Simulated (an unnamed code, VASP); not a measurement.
# One calculation of SnF3, two programs

```
CELL_PARAMETERS angstrom
4.26861 0.00000 -4.26861
-4.26861 0.00000 -4.26861
0.00000 8.53723 0.00000
ATOMIC_POSITIONS crystal
Sn 0.50183 0.47941 0.48659
Sn 0.98047 0.99775 0.99605
Sn 0.47944 0.45838 0.97091
Sn 0.01851 0.02408 0.50650
F 0.26833 0.67874 0.99113
F 0.80354 0.26439 0.56652
F 0.51334 0.52867 0.75045
F 0.91259 0.12647 0.30188
F 0.63327 0.19168 0.95594
F 0.21297 0.80427 0.42490
F 0.40061 0.34506 0.19030
F 0.10185 0.00400 0.71264
F 0.64173 0.76885 0.00320
F 0.32686 0.17664 0.49223
F 0.22563 0.19861 0.93481
F 0.82168 0.73299 0.53636
```

Alike in both runs: task single point; functional LDA; k mesh 4 × 4 × 4; occupations fermi-dirac, width 0.1896 eV; no spin polarisation.

|  | VASP | unnamed code |
| --- | --- | --- |
| version | VASP 6.6.1 | unnamed code |
| potentials or method | VASP PAW LDA potentials, release 64 (Sn_d, F), cutoff 520 eV | scalar-relativistic, plane waves, PAW |
| valence electrons in the cell | 140 | 140 |

VASP gave:

```
gap on the k mesh at the Fermi level (eV)                     : 2.54
least direct gap on the mesh (eV)                             : 2.79
pressure (GPa)                                                : 0.0
traceless stress, the component that is largest in VASP (GPa) : -3.17
rms of the force components (eV/Å)                            : 1.145
```

Problem. Estimate the unnamed code's values.

Solution. gap on the k mesh at the Fermi level (eV): 2.58; least direct gap on the mesh (eV): 2.82; pressure (GPa): -0.4; traceless stress, the component that is largest in VASP (GPa): -3.03; rms of the force components (eV/Å): 1.091.

LDA's correlation is that of Perdew and Zunger in VASP and of Perdew and Wang (1992) in the unnamed code. Atom by atom the forces differ by 0.087 eV/Å (rms over components).

Time and hardware:

- unnamed code: 67 s of wall time on 4 threads of an Arm Neoverse N1, started by `dft run input.yaml --threads 4 --pin off --max-ram 5120MiB --backend cpu --events-out ev --progress --plain --runs-dir out`.

Each run was timed once on a host shared with other jobs, which can slow it. A time includes anything else that the run computed. The unnamed code was a development build.
